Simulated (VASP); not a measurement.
Here is a VASP 6.6.1 calculation.

INCAR

```
SYSTEM = Al16HC
  PREC = Accurate
  ENCUT = 520
  EDIFF = 1E-6
  ISMEAR = -1
  SIGMA = 0.15
  LREAL = Auto
  LASPH = .True.
  NELM = 100
  ALGO = Normal
  ISIF = 2
  LWAVE = .False.
  LCHARG = .False.
  GGA = PE
  IVDW = 12
  NBANDS = 42
```

KPOINTS

```
Automatic mesh
0
Gamma
  4 4 1
  0 0 0
```

The input POSCAR:

```
Al16HC
1.0
    5.7275650000      0.0000000000      0.0000000000
    0.0000000000      5.7275650000      0.0000000000
    0.0000000000      0.0000000000     18.0750000000
Al C H
16 1 1
Direct
    0.2499999564      0.2499999564      0.0553250346
    0.7500000436      0.2499999564      0.0553250346
    0.2499999564      0.7500000436      0.0553250346
    0.7500000436      0.7500000436      0.0553250346
   -0.0035634689      0.0102355888      0.1670650622
    0.4987578491      0.0083815723      0.1671847856
   -0.0037265400      0.5047406708      0.1669644260
    0.4959922759      0.5042985981      0.1666865837
    0.2353530689      0.2605024998      0.2744918949
    0.7405714296      0.2653354436      0.2751844537
    0.2462652104      0.7606228825      0.2709610512
    0.7458749050      0.7628344681      0.2735998893
   -0.0000787420      0.0293444073      0.3918975934
    0.4778686929      0.0227073809      0.3896481328
    0.0030342737      0.5241929162      0.3946920055
    0.4852610141      0.5149631650      0.3875450622
    0.7445502583      0.7749469452      0.3895712863
    0.9561780617      0.3149546099      0.4607410235
```

Potentials or basis: VASP PAW PBE potentials, release 64 (Al, C, H).

Launch:

```console
$ cat potpaw_PBE.64/Al/POTCAR potpaw_PBE.64/C/POTCAR potpaw_PBE.64/H/POTCAR > POTCAR
$ mpirun -np 1 vasp_std > vasp.out
```

(1) Estimate the band gap on the k mesh.

(2) Estimate the largest force.

Results:

(1) zero (an odd number of electrons rules out a gap without spin polarisation).

(2) 0.453 eV/Å.

Caveat: there is no dipole correction, which matters where the two faces differ.

Cost: the PBE+D3(BJ) single point behind this (18 atoms in its input) took 6.7 min (wall time) on one MPI rank of AMD EPYC 9R45 (Zen 5). The host was shared with other jobs.
